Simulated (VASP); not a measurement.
Runs of VASP 6.6.1 on HfN. The structure is that of space group Fm-3m (No. 225), or close to it. The cells are those of the table. 

```csv
cell,gap on the mesh (eV),pressure (GPa)
"a = 3.147, b = 3.147, c = 3.195 Å, angles 59.5, 59.5, 61.0°, 2 atoms",none,(a)
"a = 3.243, b = 3.243, c = 3.195 Å, angles 60.5, 60.5, 59.0°, 2 atoms",none,-12.2
"a = 3.196, b = 3.196, c = 3.099 Å, angles 61.0, 61.0, 58.0°, 2 atoms",none,6.2
"a = 3.123, b = 3.123, c = 3.099 Å, angles 60.3, 60.3, 59.5°, 2 atoms",none,19.1
"a = 3.291 Å, angles 60.0°, 2 atoms",none,(b)
"a = 3.099 Å, angles 60.0°, 2 atoms",none,24.8
```

Alike in all rows: task single point; level PBEsol; potentials or basis VASP PAW PBE potentials, release 64 (Hf_pv, N); no spin polarisation; k mesh 18 × 18 × 18; cutoff (eV) 600; smearing gaussian 0.15 eV.

Problem. Estimate the missing entries.

Solution. (a) 4.1; (b) -24.9.

Caveats: the PAW data sets were made with another functional, which shifts forces and pressure a little; spin-orbit coupling is left out, which moves the levels of the heavy elements; an odd number of electrons without spin polarisation forces a metal; a magnetic or distorted state may lie lower; the stress differs along the axes, from -2 to 16 GPa (at least some runs); the stress differs along the axes, from -20 to -8 GPa (at least some runs); the stress differs along the axes, from -15 to 17 GPa (at least some runs).

A k mesh can miss the band edges, and the runs leave out spin-orbit coupling on Hf.

A gap of «none» marks levels without a gap at the run's occupations.

Time and hardware: 6 timed runs behind this (PBEsol single point; inputs of 2 atoms) took 60 s to 2.6 min of wall time each (median 2.4 min), on one MPI rank of Intel Xeon 8259CL. Launch command: `mpirun -np 1 vasp_std > vasp.out`. The hosts were shared with other jobs, which can slow a run.
